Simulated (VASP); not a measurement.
Input of a VASP 6.6.1 run:

INCAR

```
SYSTEM = Sn3Te
  PREC = Accurate
  ENCUT = 500
  EDIFF = 1E-6
  ISMEAR = -1
  SIGMA = 0.05
  LREAL = .FALSE.
  LASPH = .TRUE.
  NELM = 120
  ALGO = Normal
  ISIF = 2
  LWAVE = .FALSE.
  LCHARG = .FALSE.
  GGA = PS
  NBANDS = 32
  GGA_COMPAT = .FALSE.
```

File KPOINTS:

```
Automatic mesh
0
G
  5 5 5
  0 0 0
```

The input POSCAR:

```
Sn3Te
1.0
    5.8980082921      0.0000000000      0.0000000000
    0.0000000000      5.8980082921      0.0000000000
    0.0000000000      0.0000000000      5.8980082921
Te Sn
1 3
Direct
    0.0000000000      0.0000000000      0.0000000000
    0.5000000000      0.0000000000      0.0000000000
    0.0000000000      0.0000000000      0.5000000000
    0.0000000000      0.5000000000      0.0000000000
```

Potentials or basis: VASP PAW PBE potentials, release 64 (Te, Sn_d).

Launch:

```console
$ cat potpaw_PBE.64/Te/POTCAR potpaw_PBE.64/Sn_d/POTCAR > POTCAR
$ mpirun -np 1 vasp_std > vasp.out
```

(1) What does it give for the pressure?

(2) Predict the band gap on the k mesh.

Results:

(1) 0.0 GPa.

(2) zero (bands 24 and 25 overlap by 1.80 eV).

Caveat: the PAW data sets were made with another functional, which shifts forces and pressure a little; spin-orbit coupling is left out, which moves the levels of the heavy elements.

Time and hardware: the PBEsol single point behind this (4 atoms in its input) needed 90 s of wall time on one MPI rank of Intel Xeon 8481C. The host was shared with other jobs, which can slow a run.
